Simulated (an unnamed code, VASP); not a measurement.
CdF2 in VASP and in the unnamed code

Contents of INCAR:

```
SYSTEM = CdF2
PREC = Accurate ; ENCUT = 520
EDIFF = 1E-7 ; ISMEAR = -1
SIGMA = 0.05 ; LREAL = .FALSE.
LASPH = .TRUE. ; NELM = 80
ALGO = Normal ; ISIF = 2
LWAVE = .FALSE. ; LCHARG = .FALSE.
GGA = RP ; NBANDS = 20
```

The input KPOINTS:

```
regular mesh
0
G
  9 9 9
  0 0 0
```

The input POSCAR:

```
CdF2
1.0
    0.0000000000      2.6940000000      2.6940000000
    2.6940000000      0.0000000000      2.6940000000
    2.6940000000      2.6940000000      0.0000000000
Cd F
1 2
Direct
    0.0000000000      0.0000000000      0.0000000000
    0.7500000000      0.7500000000      0.7500000000
    0.2500000000      0.2500000000      0.2500000000
```

Contents of input.yaml:

```yaml
crystal:
  lattice:
    - [0.0, 2.694, 2.694]
    - [2.694, 0.0, 2.694]
    - [2.694, 2.694, 0.0]
  atoms:
    - { symbol: Cd, position: [0.0, 0.0, 0.0] }
    - { symbol: F, position: [0.75, 0.75, 0.75] }
    - { symbol: F, position: [0.25, 0.25, 0.25] }
hamiltonian:
  xc: rpbe
  pseudopotentials: { kind: paw }
kpoints:
  mp_grid: { grid: [9, 9, 9] }
  band_path:
    path:
      - [[0.0, 0.0, 0.0], [0.5, 0.0, 0.5], [0.5, 0.25, 0.75], [0.375, 0.375, 0.75], [0.0, 0.0, 0.0], [0.5, 0.5, 0.5], [0.625, 0.25, 0.625], [0.5, 0.25, 0.75], [0.5, 0.5, 0.5], [0.375, 0.375, 0.75]]
      - [[0.625, 0.25, 0.625], [0.5, 0.0, 0.5]]
    npoints: 14
scf:
  occupations: { method: fermi_dirac, width: 0.05 }
  n_extra_bands: 7
output:
  forces: true
  stress: true
  eigenvalues: true
  fatbands: false
  write_density: true
  write_potential: true
  elf: true
  volumetric_format: npy
```

Alike in both runs: functional RPBE; k mesh 9 × 9 × 9; occupations fermi-dirac, width 0.05 eV; no spin polarisation.

```csv
,VASP,unnamed code
version,VASP 6.6.1,unnamed code
potentials or method,"VASP PAW PBE potentials, release 64 (Cd, F)",unnamed-code PAW
plane-wave cutoff (eV),520,420
valence electrons in the cell,26,34
task,single point,band structure
```

```csv
,VASP,unnamed code,unnamed code less VASP
gap on the k mesh at the Fermi level (eV),3.30,3.33,+0.034
least direct gap on the mesh (eV),3.78,3.81,+0.033
pressure (GPa),11.0,10.3,-0.75
```

VASP's potentials were made for PBE, not for RPBE. VASP's potentials hold 26 valence electrons a cell and the unnamed code's 34, so a difference there can come from the potentials and not from the codes.

Run times:

- unnamed code: 0.85 s of wall time on 2 threads of an AMD EPYC 9R45 (Zen 5), started by `dft run input.yaml --threads 2 --pin off --max-ram 5632MiB --backend cpu --events-out ev --progress --plain --runs-dir out`.

Each time is that of a single run on a shared host, so it is rough. A time includes anything else that the run computed. The unnamed code was a development build.
